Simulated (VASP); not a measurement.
# Ge (I4_1/amd) in VASP: a series of runs

Runs on Ge. Level: PBE. Tasks: single point, relaxation of cell and atoms.

Program: VASP 6.6.1. These are calculated values, not measurements. Logs are shortened: lines on timing, memory, paths and dates and some standing lists are left out, and cuts for length are marked.

### Step 1. The cell of the first run

It takes space group I4_1/amd (No. 141, tetragonal). The conventional cell has a = 3.991 Å, b = 3.991 Å, c = 13.824 Å, α = 90.00°, β = 90.00°, γ = 90.00°. Within 3.0 Å of Ge (site symmetry 2mm) lie 3 Ge at 2.30 Å.

The cell was generated, and may not be a known phase.

### Step 2. Single point, PBE

INCAR reads:

```
SYSTEM = Ge
ALGO = Normal
EDIFF = 1E-7
ENCUT = 520
GGA = PE
ISIF = 2
ISMEAR = 0
LASPH = .TRUE.
LCHARG = .FALSE.
LREAL = .FALSE.
LWAVE = .FALSE.
NBANDS = 36
NELM = 80
PREC = Accurate
SIGMA = 0.1
```

KPOINTS reads:

```
k-points
0
G
  6 6 6
  0 0 0
```

POSCAR reads:

```
Ge
1.0
   -1.9953225600      1.9953225600      6.9119999000
    1.9953225600     -1.9953225600      6.9119999000
    1.9953225600      1.9953225600     -6.9119999000
Ge
4
Direct
    0.0833333400      0.0833333400      0.0000000000
    0.8333333400      0.3333333400      0.5000000000
    0.9166666600      0.9166666600      0.0000000000
    0.6666666600      0.1666666600      0.5000000000
```

Potentials or basis: VASP PAW PBE potentials, release 64 (Ge_d).

Launch:

```
$ cat potpaw_PBE.64/Ge_d/POTCAR > POTCAR
$ mpirun -np 1 vasp_std > vasp.out
```

OUTCAR:

```text
SYSTEM = Ge
   EDIFF = 1E-7
   ENCUT = 520
   GGA = PE
   ISIF = 2
   ISMEAR = 0
   LASPH = .TRUE.
   LREAL = .FALSE.
   NELM = 80
   PREC = Accurate

 ion  position               nearest neighbor table
   1  0.083  0.083  0.000-   4 2.30   4 2.30   3 2.30
   2  0.833  0.333  0.500-   3 2.30   3 2.30   4 2.30
   3  0.917  0.917  0.000-   2 2.30   2 2.30   1 2.30
   4  0.667  0.167  0.500-   1 2.30   1 2.30   2 2.30

  LATTYP: Found a body centered tetragonal cell.
 ALAT       =     3.9906451200
 C/A-ratio  =     3.4641015135

  Lattice vectors:

 A1 = (  -1.9953225600,   1.9953225600,   6.9119999000)
 A2 = (   1.9953225600,  -1.9953225600,   6.9119999000)
 A3 = (   1.9953225600,   1.9953225600,  -6.9119999000)

Analysis of symmetry for initial positions (statically):
=====================================================================
 Subroutine PRICEL returns:
 Original cell was already a primitive cell.

 Routine SETGRP: Setting up the symmetry group for a
 body centered tetragonal supercell.

 Subroutine GETGRP returns: Found 16 space group operations
 (whereof  8 operations were pure point group operations)
 out of a pool of 16 trial point group operations.

The static configuration has the point symmetry D_2d.
 The point group associated with its full space group is D_4h.

Analysis of symmetry for dynamics (positions and initial velocities):
=====================================================================
 Subroutine PRICEL returns:
 Original cell was already a primitive cell.

 Routine SETGRP: Setting up the symmetry group for a
 body centered tetragonal supercell.

 Subroutine GETGRP returns: Found 16 space group operations
 (whereof  8 operations were pure point group operations)
 out of a pool of 16 trial point group operations.

The dynamic configuration has the point symmetry D_2d.
 The point group associated with its full space group is D_4h.

 Subroutine INISYM returns: Found 16 space group operations
 (whereof  8 operations are pure point group operations),
 and found     1 'primitive' translations

----------------------------------------------------------------------------------------

                                     Primitive cell

  volume of cell :     110.0753

  direct lattice vectors                    reciprocal lattice vectors
    -1.995322560  1.995322560  6.911999900     0.000000000  0.250586051  0.072337964
     1.995322560 -1.995322560  6.911999900     0.250586051  0.000000000  0.072337964
     1.995322560  1.995322560 -6.911999900     0.250586051  0.250586051  0.000000000

  length of vectors
     7.465813208  7.465813208  7.465813208     0.260818231  0.260818231  0.354382191

  position of ions in fractional coordinates (direct lattice)
     0.083333340  0.083333340  0.000000000
     0.833333340  0.333333340  0.500000000
     0.916666660  0.916666660  0.000000000
     0.666666660  0.166666660  0.500000000

  ion indices of the primitive-cell ions
   primitive index   ion index
                 1           1
                 2           2
                 3           3
                 4           4

----------------------------------------------------------------------------------------

 KPOINTS: k-points

Automatic generation of k-mesh.
 Grid dimensions read from file:
 generate k-points for:    6    6    6

 Generating k-lattice:

  Cartesian coordinates                     Fractional coordinates (reciprocal lattice)
     0.000000000  0.041764342  0.012056327     0.166666667 -0.000000000  0.000000000
     0.041764342  0.000000000  0.012056327    -0.000000000  0.166666667  0.000000000
     0.041764342  0.041764342  0.000000000     0.000000000  0.000000000  0.166666667

  Length of vectors
     0.043469705  0.043469705  0.059063699

  Shift w.r.t. Gamma in fractional coordinates (k-lattice)
     0.000000000  0.000000000  0.000000000

 Subroutine IBZKPT returns following result:
 ===========================================

 Found     30 irreducible k-points:

 Following reciprocal coordinates:
            Coordinates               Weight
  0.000000  0.000000  0.000000      1.000000
  0.166667  0.000000  0.000000      8.000000
  0.333333 -0.000000  0.000000      8.000000
  0.500000  0.000000  0.000000      4.000000
  0.166667  0.166667  0.000000      8.000000
  0.333333  0.166667  0.000000     16.000000
[... 16 lines left out ...]
 -0.333333 -0.333333  0.166667      8.000000
 -0.166667 -0.333333  0.166667      8.000000
 [... further k-points ...]
   k-points           NKPTS =     30   k-points in BZ     NKDIM =     30   number of bands    NBANDS=     36
   number of dos      NEDOS =    301   number of ions     NIONS =      4
   total plane-waves  NPLWV = 175616
   dimension x,y,z NGX =    56 NGY =   56 NGZ =   56
   dimension x,y,z NGXF=   112 NGYF=  112 NGZF=  112
   ions per type =               4
   NGX,Y,Z   is equivalent  to a cutoff of  12.47, 12.47, 12.47 a.u.
   NGXF,Y,Z  is equivalent  to a cutoff of  24.94, 24.94, 24.94 a.u.
 SYSTEM =  Ge
   PREC   = accura    normal or accurate (medium, high low for compatibility)
   ISTART =      0    job   : 0-new  1-cont  2-samecut
   ICHARG =      2    charge: 1-file 2-atom 10-const
   ISPIN  =      1    spin polarized calculation?
   LNONCOLLINEAR =      F non collinear calculations
   LSORBIT =      F    spin-orbit coupling
   LASPH  =      T    aspherical Exc in radial PAW
   ENCUT  =  520.0 eV  38.22 Ry    6.18 a.u.  13.88 13.88 13.88*2*pi/ulx,y,z
   NELM   =     80;   NELMIN=  2; NELMDL= -5     # of ELM steps
   EDIFF  = 0.1E-06   stopping-criterion for ELM
   LREAL  =      F    real-space projection
   EDIFFG = 0.1E-05   stopping-criterion for IOM
   NSW    =      0    number of steps for IOM
   IBRION =     -1    ionic relax: 0-MD 1-quasi-New 2-CG
   NFREE  =      0    steps in history (QN), initial steepest desc. (CG)
   ISIF   =      2    stress and relaxation
   ISYM   =      2    0-nonsym 1-usesym 2-fastsym
   POTIM  = 0.5000    time-step for ionic-motion
   TEBEG  =    0.0;   TEEND  =   0.0 temperature during run
   PSTRESS=    0.0 pullay stress
   NELECT =      56.0000    total number of electrons
   NUPDOWN=      -1.0000    fix difference up-down
   EMIN   =  10.00;   EMAX   =-10.00  energy-range for DOS
   EFERMI =   0.00;   METHOD = LEGACY
   ISMEAR =     0;   SIGMA  =   0.10  broadening in eV -4-tet -1-fermi 0-gaus
   EFERMI_NEDOS =   21; number of points for ismear=-14 and -15
   IALGO  =     38    algorithm
   IMIX   =      4    mixing-type and parameters
     AMIX     =   0.40;   BMIX     =  1.00
     AMIX_MAG =   1.60;   BMIX_MAG =  1.00
  volume/ion in A,a.u.               =      27.52       185.71
  Fermi-wavevector in a.u.,A,eV,Ry     =   1.306895  2.469674 23.238422  1.707976
  Thomas-Fermi vector in A             =   2.437667
   LORBIT       =      0    0 simple, 1 ext, 2 COOP (PROOUT), +10 PAW based schemes
   GGA     = PE    functional components
   LHFCALC =     F    Hartree Fock is set to
   AEXX    =    0.0000 exact exchange contribution
   IVDW    =     0    specifies the selected vdW correction
   LEPSILON=     F    determine dielectric tensor
   LRPA    =     F    only Hartree local field effects (RPA)
 non-spin polarized calculation
 Gauss-broadening in eV      SIGMA  =   0.10
  energy-cutoff  :      520.00
  volume of cell :      110.08
 maximum number of plane-waves:      3002
   NGX = 27   NGY = 27   NGZ = 27

 number of electron      55.9999996 magnetization

 Free energy of the ion-electron system (eV)
  ---------------------------------------------------
  ext. energy  EPLUGINS =         0.00000000
  ---------------------------------------------------
  free energy    TOTEN  =       -15.22086230 eV

  energy without entropy =      -15.20769899  energy(sigma->0) =      -15.21428064

 E-fermi :   3.3461     XC(G=0):  -8.9270

 val. band max:        3.3206082499   @ k =   0.5000   0.3333   0.0000
 cond. band min:       3.3754362426   @ k =  -0.3333   0.5000   0.3333
 fundamental gap:      0.0548279926
 Fermi energy:         3.3460567637

 k-point     1 :       0.0000    0.0000    0.0000
  band No.  band energies     occupation
      1     -21.9110      2.00000
      2     -21.8441      2.00000
      3     -21.8441      2.00000
      4     -21.8153      2.00000
      5     -21.8081      2.00000
      6     -21.7523      2.00000
[... 28 lines left out ...]
     35       7.9726      0.00000
     36       9.2598      0.00000

 k-point     2 :       0.1667    0.0000    0.0000
  band No.  band energies     occupation
      1     -21.9198      2.00000
      2     -21.8452      2.00000
      3     -21.8436      2.00000
      4     -21.8185      2.00000
      5     -21.8142      2.00000
      6     -21.7712      2.00000
[... 28 lines left out ...]
     35       8.5811      0.00000
     36       9.2340      0.00000

 k-point     3 :       0.3333   -0.0000    0.0000
  band No.  band energies     occupation
      1     -21.9267      2.00000
      2     -21.8632      2.00000
      3     -21.8471      2.00000
      4     -21.8438      2.00000
      5     -21.8104      2.00000
      6     -21.7809      2.00000
[... 28 lines left out ...]
     35       9.5224      0.00000
     36       9.5720      0.00000

 k-point     4 :       0.5000    0.0000    0.0000
  band No.  band energies     occupation
      1     -21.9155      2.00000
      2     -21.8994      2.00000
      3     -21.8478      2.00000
      4     -21.8457      2.00000
      5     -21.8083      2.00000
      6     -21.7807      2.00000
[... 28 lines left out ...]
     35       9.5232      0.00000
     36       9.8221      0.00000

 k-point     5 :       0.1667    0.1667    0.0000
  band No.  band energies     occupation
      1     -21.9232      2.00000
      2     -21.8668      2.00000
      3     -21.8270      2.00000
      4     -21.8212      2.00000
      5     -21.8142      2.00000
      6     -21.7961      2.00000
[... 655 lines left out ...]
 k-point    22 :      -0.1667    0.5000    0.1667
  band No.  band energies     occupation
      1     -21.9187      2.00000
      2     -21.8730      2.00000
      3     -21.8477      2.00000
      4     -21.8434      2.00000
      5     -21.8111      2.00000
      6     -21.7826      2.00000
[... 28 lines left out ...]
     35       9.6367      0.00000
     36       9.6791      0.00000

 k-point    23 :      -0.3333   -0.3333    0.1667
  band No.  band energies     occupation
      1     -21.9112      2.00000
      2     -21.8780      2.00000
      3     -21.8265      2.00000
      4     -21.8185      2.00000
      5     -21.8174      2.00000
      6     -21.8047      2.00000
[... 28 lines left out ...]
     35       9.4626      0.00000
     36       9.7607      0.00000

 k-point    24 :      -0.1667   -0.3333    0.1667
  band No.  band energies     occupation
      1     -21.9109      2.00000
      2     -21.8501      2.00000
      3     -21.8465      2.00000
      4     -21.8189      2.00000
      5     -21.8163      2.00000
      6     -21.7803      2.00000
[... 28 lines left out ...]
     35       9.2453      0.00000
     36       9.7292      0.00000

 [... further k-points ...]
[... 5 lines left out ...]
  --------------------------------------------------------------------------------------
  -------------------------------------------------------------------------------------
  Total        1.9723840      1.9723840      7.9661049      0.0000000      0.0000000      0.0000000
  in kB       28.7086068     28.7086068    115.9489082      0.0000000      0.0000000      0.0000000
  external PRESSURE =      57.7887072 kB  Pullay stress =       0.0000000 kB

 VOLUME and BASIS-vectors are now :
 -----------------------------------------------------------------------------
  energy-cutoff  :      520.00
  volume of cell :      110.08
      direct lattice vectors                 reciprocal lattice vectors
    -1.995322560  1.995322560  6.911999900     0.000000000  0.250586051  0.072337964
     1.995322560 -1.995322560  6.911999900     0.250586051  0.000000000  0.072337964
     1.995322560  1.995322560 -6.911999900     0.250586051  0.250586051  0.000000000

 POSITION                                       TOTAL-FORCE (eV/Angst)
 -----------------------------------------------------------------------------------
      0.00000      0.00000      1.15200        -0.000000      0.000000      0.451634
      0.00000      1.99532      4.60800         0.000000     -0.000000      0.451634
      0.00000      0.00000     12.67200        -0.000000      0.000000     -0.451634
     -0.00000      1.99532      2.30400         0.000000     -0.000000     -0.451634
 -----------------------------------------------------------------------------------
    total drift:                               -0.000000     -0.000000     -0.000000

  FREE ENERGIE OF THE ION-ELECTRON SYSTEM (eV)
  ---------------------------------------------------
  free  energy   TOTEN  =       -15.2208623005 eV

  energy  without entropy=      -15.2076989850  energy(sigma->0) =      -15.21428064
```

Run time: 3 min. Hardware: 1 thread of Intel Xeon 6975P-C (Granite Rapids), shared host; peak memory 0.43 GiB.

Results:

```
Free energy            : -15.2209 eV
Pressure               : 5.8 GPa
Largest force          : 0.452 eV/Å
Band gap on the k mesh : zero (bands 28 and 29 overlap by 1.76 eV)
```

Forces on the atoms (eV/Å):
```
Ge   0.000  0.000  0.452
Ge   0.000  0.000  0.452
Ge   0.000  0.000 -0.452
Ge   0.000  0.000 -0.452
```

Stress tensor (GPa, compression positive):
```
 2.87  0.00  0.00
 0.00  2.87  0.00
 0.00  0.00 11.59
```

Caveat: the stress differs along the axes, from 3 to 12 GPa.

### Step 3. Single point, PBE

This run uses another cell than the first one, of 30.45 Å³/atom.

INCAR reads:

```
PREC = Accurate
ENCUT = 520
EDIFF = 1E-6
ISMEAR = 0
SIGMA = 0.1
LREAL = False
LASPH = True
NELM = 80
ALGO = Normal
ISIF = 2
LWAVE = False
LCHARG = False
GGA = PE
NBANDS = 36
```

KPOINTS reads:

```
regular mesh
0
Gamma
  6 6 6
```

POSCAR reads:

```
Ge
1.0
   -2.0233340708      2.0233340708      7.4385685682
    2.0233340708     -2.0233340708      7.4385685682
    2.0233340708      2.0233340708     -7.4385685682
Ge
4
Direct
    0.0825005022      0.0825005022      0.0000000000
    0.8325005022      0.3325005022      0.5000000000
    0.9174994978      0.9174994978      0.0000000000
    0.6674994978      0.1674994978      0.5000000000
```

Potentials or basis: VASP PAW PBE potentials, release 64 (Ge_d).

Launch:

```
$ cat potpaw_PBE.64/Ge_d/POTCAR > POTCAR
$ mpirun -np 1 vasp_std > vasp.out
```

OUTCAR:

```text
PREC = Accurate
   ENCUT = 520
   EDIFF = 1E-6
   ISMEAR = 0
   LREAL = False
   LASPH = True
   NELM = 80
   ISIF = 2
   GGA = PE

 ion  position               nearest neighbor table
   1  0.083  0.083  0.000-   4 2.39   4 2.39   3 2.45
   2  0.833  0.333  0.500-   3 2.39   3 2.39   4 2.45
   3  0.917  0.917  0.000-   2 2.39   2 2.39   1 2.45
   4  0.667  0.167  0.500-   1 2.39   1 2.39   2 2.45

  LATTYP: Found a body centered tetragonal cell.
 ALAT       =     4.0466681416
 C/A-ratio  =     3.6763916921

  Lattice vectors:

 A1 = (  -2.0233340708,   2.0233340708,   7.4385685682)
 A2 = (   2.0233340708,  -2.0233340708,   7.4385685682)
 A3 = (   2.0233340708,   2.0233340708,  -7.4385685682)

Analysis of symmetry for initial positions (statically):
=====================================================================
 Subroutine PRICEL returns:
 Original cell was already a primitive cell.

 Routine SETGRP: Setting up the symmetry group for a
 body centered tetragonal supercell.

 Subroutine GETGRP returns: Found 16 space group operations
[... 165 lines left out ...]
  ext. energy  EPLUGINS =         0.00000000
  ---------------------------------------------------
  free energy    TOTEN  =       -15.51279302 eV

  energy without entropy =      -15.50289927  energy(sigma->0) =      -15.50784615

 E-fermi :   2.5175     XC(G=0):  -8.5273

 val. band max:        2.5017905382   @ k =   0.3333  -0.0000   0.0000
 cond. band min:       2.5605950998   @ k =  -0.1667  -0.3333   0.1667
 fundamental gap:      0.0588045616
 Fermi energy:         2.5174698764

 k-point     1 :       0.0000    0.0000    0.0000
  band No.  band energies     occupation
      1     -22.4635      2.00000
      2     -22.4453      2.00000
      3     -22.4453      2.00000
      4     -22.4133      2.00000
      5     -22.4022      2.00000
      6     -22.3511      2.00000
[... 925 lines left out ...]
     35       8.0369      0.00000
     36       8.6169      0.00000

 [... further k-points ...]
[... 5 lines left out ...]
  --------------------------------------------------------------------------------------
  -------------------------------------------------------------------------------------
  Total       -0.0098938     -0.0098938      0.1673124      0.0000000      0.0000000      0.0000000
  in kB       -0.1301341     -0.1301341      2.2006663      0.0000000      0.0000000      0.0000000
  external PRESSURE =       0.6467993 kB  Pullay stress =       0.0000000 kB

 VOLUME and BASIS-vectors are now :
 -----------------------------------------------------------------------------
  energy-cutoff  :      520.00
  volume of cell :      121.81
      direct lattice vectors                 reciprocal lattice vectors
    -2.023334071  2.023334071  7.438568568     0.000000000  0.247116879  0.067217233
     2.023334071 -2.023334071  7.438568568     0.247116879  0.000000000  0.067217233
     2.023334071  2.023334071 -7.438568568     0.247116879  0.247116879  0.000000000

 POSITION                                       TOTAL-FORCE (eV/Angst)
 -----------------------------------------------------------------------------------
      0.00000      0.00000      1.22737        -0.000000     -0.000000      0.012138
      0.00000      2.02333      4.94666        -0.000000     -0.000000      0.012138
      0.00000      0.00000     13.64977         0.000000      0.000000     -0.012138
      0.00000      2.02333      2.49191         0.000000      0.000000     -0.012138
 -----------------------------------------------------------------------------------
    total drift:                               -0.000000     -0.000000     -0.000000

  FREE ENERGIE OF THE ION-ELECTRON SYSTEM (eV)
  ---------------------------------------------------
  free  energy   TOTEN  =       -15.5127930249 eV

  energy  without entropy=      -15.5028992745  energy(sigma->0) =      -15.50784615
```

OSZICAR:

```text
N       E                     dE             d eps       ncg     rms          rms(c)
DAV:   1     0.516107546170E+03    0.51611E+03   -0.28644E+04  2456   0.386E+03
DAV:   2     0.754542728669E+02   -0.44065E+03   -0.43028E+03  2160   0.834E+02
DAV:   3    -0.104274558915E+02   -0.85882E+02   -0.84626E+02  2436   0.209E+02
DAV:   4    -0.155644304551E+02   -0.51370E+01   -0.50990E+01  2484   0.587E+01
DAV:   5    -0.156860631245E+02   -0.12163E+00   -0.12157E+00  2436   0.101E+01    0.390E+00
DAV:   6    -0.155668889081E+02    0.11917E+00   -0.88901E-02  2532   0.327E+00    0.226E+00
DAV:   7    -0.155072966879E+02    0.59592E-01   -0.16202E-01  2700   0.354E+00    0.188E-01
DAV:   8    -0.155120134933E+02   -0.47168E-02   -0.41396E-02  2408   0.221E+00    0.136E-01
DAV:   9    -0.155125177353E+02   -0.50424E-03   -0.15243E-03  3084   0.304E-01    0.804E-02
DAV:  10    -0.155127425624E+02   -0.22483E-03   -0.21611E-04  2652   0.801E-02    0.220E-02
DAV:  11    -0.155127820148E+02   -0.39452E-04   -0.38141E-05  2168   0.252E-02    0.553E-03
DAV:  12    -0.155127925063E+02   -0.10492E-04   -0.16755E-05  1868   0.168E-02    0.266E-03
DAV:  13    -0.155127930249E+02   -0.51853E-06   -0.97391E-07  1844   0.571E-03
   1 F= -.15512793E+02 E0= -.15507846E+02  d E =-.989375E-02
```

It took 2.6 min on 1 thread of Intel Xeon 6975P-C (Granite Rapids), shared host; peak memory 0.5 GiB.

What came out:

| Quantity | Value |
| --- | --- |
| Free energy | -15.5128 eV |
| Pressure | 0.1 GPa |
| Largest force | 0.012 eV/Å |
| Band gap on the k mesh | zero (bands 28 and 29 overlap by 1.19 eV) |

Forces on the atoms (eV/Å):
```
Ge   0.000  0.000  0.012
Ge   0.000  0.000  0.012
Ge   0.000  0.000 -0.012
Ge   0.000  0.000 -0.012
```

[end of part 1 of 2]

The gap in the log of VASP goes by the Fermi energy; the results here count the filled bands.